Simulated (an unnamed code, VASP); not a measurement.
**Two plane-wave programs on Au**

Contents of INCAR:

```
SYSTEM = Au
ALGO     = Normal         ! electronic algorithm
EDIFF    = 1E-7           ! SCF threshold, eV
ENCUT    = 520            ! plane-wave cutoff, eV
GGA      = PS             ! functional
ISIF     = 2              ! what is computed and relaxed
ISMEAR   = 0              ! smearing method
LASPH    = .TRUE.         ! aspherical terms in the spheres
LCHARG   = .FALSE.        ! write CHGCAR
LREAL    = .FALSE.        ! projectors in reciprocal space
LWAVE    = .FALSE.        ! write WAVECAR
NBANDS   = 12             ! bands
NELM     = 80             ! most SCF steps
PREC     = Accurate       ! precision mode
SIGMA    = 0.15           ! smearing width, eV
```

Contents of KPOINTS:

```
k-points
0
G
  20 20 20
  0 0 0
```

The input POSCAR:

```
Au
1.0
   -1.6572690000      1.5826918950      1.6572690000
    1.6572690000     -1.5826918950      1.6572690000
    1.6572690000      1.5826918950     -1.6572690000
Au
1
Direct
    0.0000000000      0.0000000000      0.0000000000
```

Input for the unnamed code:

```yaml
crystal:
  lattice:
    - [-1.657269, 1.582691895, 1.657269]
    - [1.657269, -1.582691895, 1.657269]
    - [1.657269, 1.582691895, -1.657269]
  atoms:
    - { symbol: Au, position: [0.0, 0.0, 0.0] }
basis:
  ecutwfc: 420
kpoints:
  mp_grid: { grid: [20, 20, 20] }
hamiltonian:
  xc: pbesol
scf:
  occupations: { method: gaussian, width: 0.15 }
output:
  forces: true
  stress: true
  eigenvalues: true
```

Change from the starting cell: strain -0.0450 x Voigt [0, 1, 0, 0, 0, 0], atoms carried along.

Alike in both runs: task single point; functional PBEsol; k mesh 20 × 20 × 20; occupations gaussian, width 0.15 eV; no spin polarisation.

|  | VASP | unnamed code |
| --- | --- | --- |
| version | VASP 6.6.1 | unnamed code |
| potentials or method | VASP PAW PBE potentials, release 64 (Au) | scalar-relativistic, plane waves, PAW |
| plane-wave cutoff (eV) | 520 | 420 |
| valence electrons in the cell | 11 | 19 |

```tsv
	VASP	unnamed code	unnamed code less VASP
gap on the k mesh at the Fermi level (eV)	none	none	-
pressure (GPa)	-3.5	-3.2	+0.27
traceless stress, the component that is largest in VASP (GPa)	-0.30	-0.30	+0.002
```

VASP's potentials were made for PBE, not for PBEsol. A gap of «none» marks a metal or a gap that the smearing closes. VASP's potentials hold 11 valence electrons a cell and the unnamed code's 19, so a difference there can come from the potentials and not from the codes.

Spin-orbit coupling is off throughout.

How long it took:

|  | unnamed code | VASP |
| --- | --- | --- |
| wall time | 12 s | not given |
| run on | 1 thread | 1 core |
| processor | Intel Xeon at 2.5 GHz (Skylake/Cascade Lake) | Intel Xeon 6975P-C (Granite Rapids) |
| launch command | `dft run input.yaml --threads 1 --pin off --max-ram 2560MiB --backend cpu --events-out ev --progress --plain --runs-dir out` | `mpirun -np 1 vasp_std > vasp.out` |

Each time is that of a single run on a host shared with other jobs, which can slow it. A run may also have computed things that aren't shown. The unnamed code was a development build.
